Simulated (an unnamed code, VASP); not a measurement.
## Ti3H: VASP beside the unnamed code

```
Ti H
1.0
     4.60374    0.00000    0.00000
    -2.30187    3.98696    0.00000
     0.00000    0.00000   22.49682
Ti H
6 2
Direct
  0.66667 0.33333 0.17780
  0.33333 0.66667 0.21957
  0.00000 0.00000 0.26135
  0.66667 0.33333 0.29805
  0.33333 0.66667 0.33046
  0.00000 0.00000 0.37769
  0.37173 0.00000 0.46881
  0.62827 0.00000 0.46881
```

Alike in both runs: task single point; functional PBE; k mesh 6 × 6 × 1; occupations gaussian, width 0.1 eV; no spin polarisation.

```csv
,VASP,unnamed code
version,VASP 6.6.1,unnamed code
potentials or method,"VASP PAW PBE potentials, release 64 (Ti_sv, H)","scalar-relativistic, plane waves, PAW"
plane-wave cutoff (eV),520,420
valence electrons in the cell,74,74
```

```csv
,VASP,unnamed code,unnamed code less VASP
gap on the k mesh at the Fermi level (eV),none,none,-
rms of the force components (eV/Å),0.959,0.958,-0.0013
```

Atom by atom the forces differ by 0.005 eV/Å (rms over components). A gap of «none» marks a metal or a gap that the smearing closes. The functional is the same, so the differences come from potentials, cutoffs and numerics.

Time and hardware:

|  | VASP | unnamed code |
| --- | --- | --- |
| wall time | not given | 39 s |
| run on | 1 core | 1 thread |
| processor | AMD EPYC 9R45 (Zen 5) | Arm Neoverse V1 |
| launch command | `mpirun -np 1 vasp_std > vasp.out` | `dft run input.yaml --threads 1 --pin off --max-ram 3072MiB --backend cpu --events-out ev --progress --plain --runs-dir out` |

Each time is that of a single run on a shared host, so it is rough. A time includes anything else that the run computed. The unnamed code was a development build. These times show the scale of the cost.
